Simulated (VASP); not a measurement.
Crystal: AlPt.

```
CELL_PARAMETERS angstrom
3.09155 0.00000 0.00000
0.00000 3.09155 0.00000
0.00000 0.00000 3.09155
ATOMIC_POSITIONS crystal
Al 0.00000 0.00000 0.00000
Pt 0.50000 0.50000 0.50000
```

```yaml
Program: VASP 6.6.1
Task: relaxation of cell and atoms
Functional: r2SCAN
Dispersion: D4
Potentials_or_basis: VASP PAW PBE potentials, release 64 (Al, Pt)
Cutoff: 550 eV
k_mesh: 13 × 13 × 13
Occupations: methfessel-paxton, width 0.15 eV
Spin: no spin polarisation
```

At the start: pressure -6.7 GPa; volume 14.77 Å³/atom.

**Question.** How do energy, volume and symmetry change on relaxing?

**Answer.** Over 3 steps the energy falls by 10.7 meV/atom and the volume is 14.28 Å³/atom (-3.3 %); space group Pm-3m (No. 221, to 0.1 Å) before and after.

The path:
```csv
step,energy change (eV),largest force (eV/Å),pressure (GPa),volume (Å³)
1,0.0000,0.0000,-6.66,29.55
2,0.0410,0.0000,13.60,27.00
3,-0.0215,0.0000,-0.05,28.57
```

Final structure:
```
Al Pt
1.0
     3.05702    0.00000    0.00000
     0.00000    3.05702    0.00000
     0.00000    0.00000    3.05702
Al Pt
1 1
Cartesian
  0.0000 0.0000 0.0000
  1.5285 1.5285 1.5285
```

Caveat: the PAW data sets were made with another functional, which shifts forces and pressure a little.

The r2SCAN+D4 cell relaxation behind this (2 atoms in its input) took 90 s (wall time) on one MPI rank of Intel Xeon 8481C. Launch command: `mpirun -np 1 vasp_std > vasp.out`. The host was shared, so the time is rough.
